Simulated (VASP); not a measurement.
Here is a VASP 6.6.1 calculation.

File POSCAR:

```
ZnSe
1.0
    0.0000000000      2.8338000000      2.8338000000
    2.8338000000      0.0000000000      2.8338000000
    2.8338000000      2.8338000000      0.0000000000
Zn Se
1 1
Direct
    0.0000000000      0.0000000000      0.0000000000
    0.2500000000      0.2500000000      0.2500000000
```

INCAR.step1

```
SYSTEM = ZnSe
  PREC = Accurate
  ENCUT = 400
  EDIFF = 1E-5
  ISMEAR = 0
  SIGMA = 0.01
  LREAL = .False.
  LASPH = .True.
  NELM = 120
  ALGO = Normal
  ISIF = 2
  LWAVE = .True.
  LCHARG = .False.
  NBANDS = 16
  GGA = PE
  GGA_COMPAT = .False.
```

File INCAR.step2:

```
SYSTEM = ZnSe
  PREC = Accurate
  ENCUT = 400
  EDIFF = 1E-6
  ISMEAR = 0
  SIGMA = 0.01
  LREAL = .False.
  LASPH = .True.
  NELM = 120
  ALGO = Normal
  ISIF = 2
  LWAVE = .False.
  LCHARG = .False.
  GGA = PE
  LHFCALC = .True.
  AEXX = 0.2
  HFSCREEN = 0.20786987370883472
  PRECFOCK = Normal
  NBANDS = 16
  ISTART = 1
  GGA_COMPAT = .False.
```

Contents of KPOINTS:

```
regular mesh
0
Gamma
  3 3 3
  0 0 0
```

Potentials or basis: VASP PAW PBE potentials, release 64 (Zn, Se).

Command:

```bash
$ cat potpaw_PBE.64/Zn/POTCAR potpaw_PBE.64/Se/POTCAR > POTCAR
$ cp INCAR.step1 INCAR
$ mpirun -np 1 vasp_std > vasp.out
$ cp INCAR.step2 INCAR
$ mpirun -np 1 vasp_std > vasp.out
```

(1) Predict the pressure.

(2) Predict the band gap on the k mesh.

Answers

(1) 2.3 GPa.

(2) 2.23 eV.

Caveat: the k points lie up to 0.64 Å⁻¹ apart; the PAW data sets were made with another functional, which shifts forces and pressure a little.

The VASP run behind this (2 atoms in its input) took 56 s of wall time on one MPI rank of Intel Xeon 8481C. The host was shared with other jobs.
